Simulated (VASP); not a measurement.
# CrO2 (P4_2/mnm) in VASP: single point with PBE+U

Aim: the single point of CrO2 with PBE+U.

All numbers are computed with VASP 6.6.1; they aren't measurements. Logs are shortened: lines on timing, memory, paths and dates and some standing lists are left out, and cuts for length are marked.

### Step 1. The cell of the first run

Symmetry: P4_2/mnm, No. 136, tetragonal system. Conventional cell: a = 4.421 Å, b = 4.421 Å, c = 2.916 Å, α = 90.00°, β = 90.00°, γ = 90.00°. Cr (site symmetry mmm) has 6 O at 1.89 to 1.91 Å within 2.5 Å. Within 2.5 Å of O (site symmetry m2m) lie 3 Cr at 1.89 to 1.91 Å and 1 O at 2.47 Å.

### Step 2. Single point, PBE+U, collinear spin, ferrimagnetic start

INCAR reads:

```
  PREC = Accurate
  ENCUT = 600
  EDIFF = 1E-6
  ISMEAR = -1
  SIGMA = 0.1
  LREAL = False
  LASPH = True
  NELM = 200
  ALGO = Normal
  ISIF = 2
  LWAVE = False
  LCHARG = False
  ISPIN = 2
  MAGMOM = 2.23 2.23 -0.28 -0.28 -0.28 -0.28
  LORBIT = 11
  LMAXMIX = 4
  LDAU = True
  LDAUTYPE = 2
  LDAUL = 2 -1
  LDAUU = 4 0
  LDAUJ = 0 0
  LDAUPRINT = 1
  GGA = PE
  NBANDS = 37
  GGA_COMPAT = False
```

KPOINTS reads:

```
regular mesh
0
Gamma
  2 2 3
```

POSCAR reads:

```
CrO2
1.0
    4.4210000000      0.0000000000      0.0000000000
    0.0000000000      4.4210000000      0.0000000000
    0.0000000000      0.0000000000      2.9160000000
Cr O
2 4
Direct
    0.0000000000      0.0000000000      0.0000000000
    0.5000000000      0.5000000000      0.5000000000
    0.3024000000      0.3024000000      0.0000000000
   -0.3024000000     -0.3024000000      0.0000000000
    0.8024000000      0.1976000000      0.5000000000
    0.1976000000      0.8024000000      0.5000000000
```

Potentials or basis: VASP PAW PBE potentials, release 64 (Cr_pv, O).

The run is started by

```bash
> cat potpaw_PBE.64/Cr_pv/POTCAR potpaw_PBE.64/O/POTCAR > POTCAR
> mpirun -np 1 vasp_std > vasp.out
```

OUTCAR:

```text
PREC = Accurate
   ENCUT = 600
   EDIFF = 1E-6
   ISMEAR = -1
   LREAL = False
   LASPH = True
   NELM = 200
   ISIF = 2
   ISPIN = 2
   LORBIT = 11
   GGA = PE

 ion  position               nearest neighbor table
   1  0.000  0.000  0.000-   3 1.89   4 1.89   5 1.91   6 1.91   5 1.91   6 1.91
   2  0.500  0.500  0.500-   5 1.89   6 1.89   3 1.91   4 1.91   3 1.91   4 1.91
   3  0.302  0.302  0.000-   1 1.89   2 1.91   2 1.91
   4  0.698  0.698  0.000-   1 1.89   2 1.91   2 1.91
   5  0.802  0.198  0.500-   2 1.89   1 1.91   1 1.91
   6  0.198  0.802  0.500-   2 1.89   1 1.91   1 1.91

  LATTYP: Found a simple tetragonal cell.
 ALAT       =     4.4210000000
 C/A-ratio  =     0.6595792807

  Lattice vectors:

 A1 = (   4.4210000000,   0.0000000000,   0.0000000000)
 A2 = (   0.0000000000,   4.4210000000,   0.0000000000)
 A3 = (   0.0000000000,   0.0000000000,   2.9160000000)

Analysis of symmetry for initial positions (statically):
=====================================================================
 Subroutine PRICEL returns:
 Original cell was already a primitive cell.

 Routine SETGRP: Setting up the symmetry group for a
 simple tetragonal supercell.

 Subroutine GETGRP returns: Found 16 space group operations
 (whereof  8 operations were pure point group operations)
 out of a pool of 16 trial point group operations.

The static configuration has the point symmetry D_2h.
 The point group associated with its full space group is D_4h.

Analysis of symmetry for dynamics (positions and initial velocities):
=====================================================================
 Subroutine PRICEL returns:
 Original cell was already a primitive cell.

 Routine SETGRP: Setting up the symmetry group for a
 simple tetragonal supercell.

 Subroutine GETGRP returns: Found 16 space group operations
 (whereof  8 operations were pure point group operations)
 out of a pool of 16 trial point group operations.

The dynamic configuration has the point symmetry D_2h.
 The point group associated with its full space group is D_4h.

Analysis of structural, dynamic, and magnetic symmetry:
=====================================================================
 Subroutine PRICEL returns:
 Original cell was already a primitive cell.

 Routine SETGRP: Setting up the symmetry group for a
 simple tetragonal supercell.

 Subroutine GETGRP returns: Found 16 space group operations
 (whereof  8 operations were pure point group operations)
 out of a pool of 16 trial point group operations.

The overall configuration has the point symmetry D_2h.
 The point group associated with its full space group is D_4h.

 Subroutine INISYM returns: Found 16 space group operations
 (whereof  8 operations are pure point group operations),
 and found     1 'primitive' translations

----------------------------------------------------------------------------------------

                                     Primitive cell

  volume of cell :      56.9939

  direct lattice vectors                    reciprocal lattice vectors
     4.421000000  0.000000000  0.000000000     0.226193169  0.000000000  0.000000000
     0.000000000  4.421000000  0.000000000     0.000000000  0.226193169  0.000000000
     0.000000000  0.000000000  2.916000000     0.000000000  0.000000000  0.342935528
[... 141 lines left out ...]
  o =  0.2986  v =  0.0000  0.0000  0.0000  0.0000  0.0000  0.0000  0.7071  0.0000 -0.7071  0.0000      0.0000  0.0000  0.0000  0.0000  0.0000  0.0000  0.0000  0.0000  0.0000  0.0000
  o =  0.3935  v =  0.0000 -0.7071 -0.0000  0.7071  0.0000  0.0000  0.0000  0.0000  0.0000  0.0000      0.0000  0.0000  0.0000  0.0000  0.0000  0.0000  0.0000  0.0000  0.0000  0.0000
  o =  0.4265  v = -0.8304 -0.0000  0.5571  0.0000 -0.0000  0.0000  0.0000  0.0000  0.0000  0.0000      0.0000  0.0000  0.0000  0.0000  0.0000  0.0000  0.0000  0.0000  0.0000  0.0000
  o =  0.5497  v = -0.0000 -0.0000  0.0000 -0.0000  1.0000  0.0000  0.0000  0.0000  0.0000  0.0000      0.0000  0.0000  0.0000  0.0000  0.0000  0.0000  0.0000  0.0000  0.0000  0.0000
  o =  0.8606  v = -0.0000 -0.7071 -0.0000 -0.7071 -0.0000  0.0000  0.0000  0.0000  0.0000  0.0000      0.0000  0.0000  0.0000  0.0000  0.0000  0.0000  0.0000  0.0000  0.0000  0.0000
  o =  0.9535  v = -0.5571  0.0000 -0.8304  0.0000 -0.0000  0.0000  0.0000  0.0000  0.0000  0.0000      0.0000  0.0000  0.0000  0.0000  0.0000  0.0000  0.0000  0.0000  0.0000  0.0000

atom =   2  type =  1  l = 2

 onsite density matrix

spin component  1

  0.5900  0.0000 -0.2438  0.0000 -0.0000
  0.0000  0.6271  0.0000 -0.2335  0.0000
 -0.2438  0.0000  0.7899  0.0000  0.0000
  0.0000 -0.2335  0.0000  0.6271  0.0000
 -0.0000  0.0000  0.0000  0.0000  0.5497

spin component  2

  0.2250  0.0000  0.1106  0.0000  0.0000
  0.0000  0.1895  0.0000  0.1091  0.0000
  0.1106  0.0000  0.1318  0.0000  0.0000
  0.0000  0.1091  0.0000  0.1895  0.0000
  0.0000  0.0000  0.0000  0.0000  0.0924

 occupancies and eigenvectors

  o =  0.0584  v =  0.0000  0.0000  0.0000  0.0000  0.0000 -0.5531  0.0000  0.8331  0.0000  0.0000      0.0000  0.0000  0.0000  0.0000  0.0000  0.0000  0.0000  0.0000  0.0000  0.0000
  o =  0.0804  v =  0.0000  0.0000  0.0000  0.0000  0.0000  0.0000  0.7071  0.0000 -0.7071  0.0000      0.0000  0.0000  0.0000  0.0000  0.0000  0.0000  0.0000  0.0000  0.0000  0.0000
  o =  0.0924  v =  0.0000  0.0000  0.0000  0.0000  0.0000  0.0000 -0.0000 -0.0000  0.0000  1.0000      0.0000  0.0000  0.0000  0.0000  0.0000  0.0000  0.0000  0.0000  0.0000  0.0000
  o =  0.2984  v =  0.0000  0.0000  0.0000  0.0000  0.0000 -0.8331  0.0000 -0.5531  0.0000 -0.0000      0.0000  0.0000  0.0000  0.0000  0.0000  0.0000  0.0000  0.0000  0.0000  0.0000
  o =  0.2986  v =  0.0000  0.0000  0.0000  0.0000  0.0000  0.0000 -0.7071  0.0000 -0.7071 -0.0000      0.0000  0.0000  0.0000  0.0000  0.0000  0.0000  0.0000  0.0000  0.0000  0.0000
  o =  0.3935  v =  0.0000 -0.7071  0.0000 -0.7071  0.0000  0.0000  0.0000  0.0000  0.0000  0.0000      0.0000  0.0000  0.0000  0.0000  0.0000  0.0000  0.0000  0.0000  0.0000  0.0000
  o =  0.4265  v = -0.8304 -0.0000 -0.5571 -0.0000  0.0000  0.0000  0.0000  0.0000  0.0000  0.0000      0.0000  0.0000  0.0000  0.0000  0.0000  0.0000  0.0000  0.0000  0.0000  0.0000
  o =  0.5497  v =  0.0000  0.0000  0.0000  0.0000  1.0000  0.0000  0.0000  0.0000  0.0000  0.0000      0.0000  0.0000  0.0000  0.0000  0.0000  0.0000  0.0000  0.0000  0.0000  0.0000
  o =  0.8606  v = -0.0000 -0.7071  0.0000  0.7071 -0.0000  0.0000  0.0000  0.0000  0.0000  0.0000      0.0000  0.0000  0.0000  0.0000  0.0000  0.0000  0.0000  0.0000  0.0000  0.0000
  o =  0.9535  v = -0.5571  0.0000  0.8304 -0.0000  0.0000  0.0000  0.0000  0.0000  0.0000  0.0000      0.0000  0.0000  0.0000  0.0000  0.0000  0.0000  0.0000  0.0000  0.0000  0.0000

 number of electron      48.0000012 magnetization       4.0000165

 Free energy of the ion-electron system (eV)
  ---------------------------------------------------
  ext. energy  EPLUGINS =         0.00000000
  ---------------------------------------------------
  free energy    TOTEN  =       -43.74821409 eV

  energy without entropy =      -43.70932551  energy(sigma->0) =      -43.72876980

 E-fermi :   5.4323     XC(G=0): -11.8965

 val. band max:        5.3684587498   @ k =   0.0000   0.0000   0.0000
 cond. band min:       5.5378056318   @ k =   0.0000   0.0000   0.3333
 fundamental gap:      0.1693468820
 Fermi energy:         5.4322721584

 spin component 1

 k-point     1 :       0.0000    0.0000    0.0000
  band No.  band energies     occupation
      1     -39.5068      1.00000
      2     -39.5068      1.00000
      3     -39.4264      1.00000
      4     -39.4264      1.00000
      5     -39.2270      1.00000
      6     -39.2130      1.00000
[... 223 lines left out ...]
     35      17.3321      0.00000
     36      17.3321      0.00000
 Fermi energy:         5.4322721584

 spin component 2

 k-point     1 :       0.0000    0.0000    0.0000
  band No.  band energies     occupation
      1     -37.1666      1.00000
      2     -37.1666      1.00000
      3     -36.9524      1.00000
      4     -36.9524      1.00000
      5     -36.5421      1.00000
      6     -36.5250      1.00000
[... 223 lines left out ...]
     35      17.3394      0.00000
     36      17.3394      0.00000
 [bands above 36 left out]

------------------------ aborting loop because EDIFF is reached ----------------------------------------

  FORCE on cell =-STRESS in cart. coord.  units (eV):
  Direction    XX          YY          ZZ          XY          YZ          ZX
  --------------------------------------------------------------------------------------
  -------------------------------------------------------------------------------------
  Total        3.9350125      3.9350125      5.4726104      0.0000000      0.0000000      0.0000000
  in kB      110.6185970    110.6185970    153.8425843      0.0000000      0.0000000      0.0000000
  external PRESSURE =     125.0265928 kB  Pullay stress =       0.0000000 kB

 VOLUME and BASIS-vectors are now :
 -----------------------------------------------------------------------------
  energy-cutoff  :      600.00
  volume of cell :       56.99
      direct lattice vectors                 reciprocal lattice vectors
     4.421000000  0.000000000  0.000000000     0.226193169  0.000000000  0.000000000
     0.000000000  4.421000000  0.000000000     0.000000000  0.226193169  0.000000000
     0.000000000  0.000000000  2.916000000     0.000000000  0.000000000  0.342935528

 POSITION                                       TOTAL-FORCE (eV/Angst)
 -----------------------------------------------------------------------------------
      0.00000      0.00000      0.00000         0.000000      0.000000      0.000000
      2.21050      2.21050      1.45800         0.000000      0.000000      0.000000
      1.33691      1.33691      0.00000        -0.136841     -0.136841      0.000000
      3.08409      3.08409      0.00000         0.136841      0.136841     -0.000000
      3.54741      0.87359      1.45800        -0.136841      0.136841     -0.000000
      0.87359      3.54741      1.45800         0.136841     -0.136841      0.000000
 -----------------------------------------------------------------------------------
    total drift:                               -0.000000      0.000000      0.000000

  FREE ENERGIE OF THE ION-ELECTRON SYSTEM (eV)
  ---------------------------------------------------
  free  energy   TOTEN  =       -43.7482140865 eV

  energy  without entropy=      -43.7093255149  energy(sigma->0) =      -43.72876980

 total charge

# of ion       s       p       d       tot
------------------------------------------
    1        0.374   6.478   3.975  10.827
    2        0.374   6.478   3.975  10.827
    3        1.568   3.486   0.000   5.053
    4        1.568   3.486   0.000   5.053
    5        1.568   3.486   0.000   5.053
    6        1.568   3.486   0.000   5.053
--------------------------------------------------
tot          7.018  26.900   7.950  41.868

 magnetization (x)

# of ion       s       p       d       tot
------------------------------------------
    1        0.028   0.036   2.352   2.416
    2        0.028   0.036   2.352   2.416
    3       -0.007  -0.195   0.000  -0.202
    4       -0.007  -0.195   0.000  -0.202
    5       -0.007  -0.195   0.000  -0.202
    6       -0.007  -0.195   0.000  -0.202
--------------------------------------------------
tot          0.029  -0.707   4.703   4.025
```

Wall time 55 s (1 thread of Intel Xeon (Emerald Rapids), shared host); peak memory 0.2 GiB.

What came out:

| Item | Value |
| --- | --- |
| Free energy | -43.7482 eV |
| Pressure | 12.5 GPa |
| Largest force | 0.194 eV/Å |
| Band gap on the k mesh | zero (filled and empty bands overlap) |
| Net moment | 4.00 μB per cell |
| Site moments | Cr +2.42; O -0.20 μB |
| Valence electrons inside the program's atomic spheres | Cr 10.83; O 5.05 |

Forces in eV/Å, atoms in the order of the input:
```
Cr   0.000  0.000  0.000
Cr   0.000  0.000  0.000
O   -0.137 -0.137  0.000
O    0.137  0.137  0.000
O   -0.137  0.137  0.000
O    0.137 -0.137  0.000
```

Levels at points of the mesh, in eV from the Fermi level:
Spin up:
| k point | band 22 | band 23 | band 24 | band 25 | band 26 | band 27 | band 28 | band 29 | band 30 | band 31 |
| --- | --- | --- | --- | --- | --- | --- | --- | --- | --- | --- |
| (0.00, 0.00, 0.00) | -2.27 | -1.46 | -1.20 | -0.69 | -0.69 | -0.06 | 1.18 | 1.45 | 4.17 | 4.17 |
| (0.50, 0.00, 0.00) | -1.92 | -1.03 | -1.03 | -0.93 | -0.93 | 0.37 | 0.37 | 3.72 | 3.72 | 3.93 |
| (0.50, 0.50, 0.00) | -2.30 | -2.08 | -2.08 | -1.65 | -1.65 | 1.05 | 1.05 | 3.02 | 3.02 | 4.14 |
Spin down:
```
           k point  band 18  band 19  band 20  band 21  band 22  band 23  band 24  band 25  band 26  band 27
(0.00, 0.00, 0.00)    -3.13    -1.41    -1.14    -1.14    -0.73     2.63     2.69     2.80     3.10     3.10
(0.50, 0.00, 0.00)    -3.85    -2.44    -2.44    -1.52    -1.52     3.23     3.23     3.63     3.63     3.77
(0.50, 0.50, 0.00)    -2.72    -2.24    -2.24    -1.93    -1.93     2.56     2.56     3.11     3.11     3.83
```

Eigenvalues of the final occupation matrices:
| site | spin | trace | eigenvalues |
| --- | --- | --- | --- |
| site 1 d | 1 | 3.18 | 0.39 0.43 0.55 0.86 0.95 |
| site 1 d | 2 | 0.83 | 0.06 0.08 0.09 0.30 0.30 |
| site 2 d | 1 | 3.18 | 0.39 0.43 0.55 0.86 0.95 |
| site 2 d | 2 | 0.83 | 0.06 0.08 0.09 0.30 0.30 |

Caveat: the k points lie up to 0.72 Å⁻¹ apart. The state reached can hang on the start; a lower one may exist.

The gap in the log of VASP goes by the Fermi energy; the results here count the filled bands.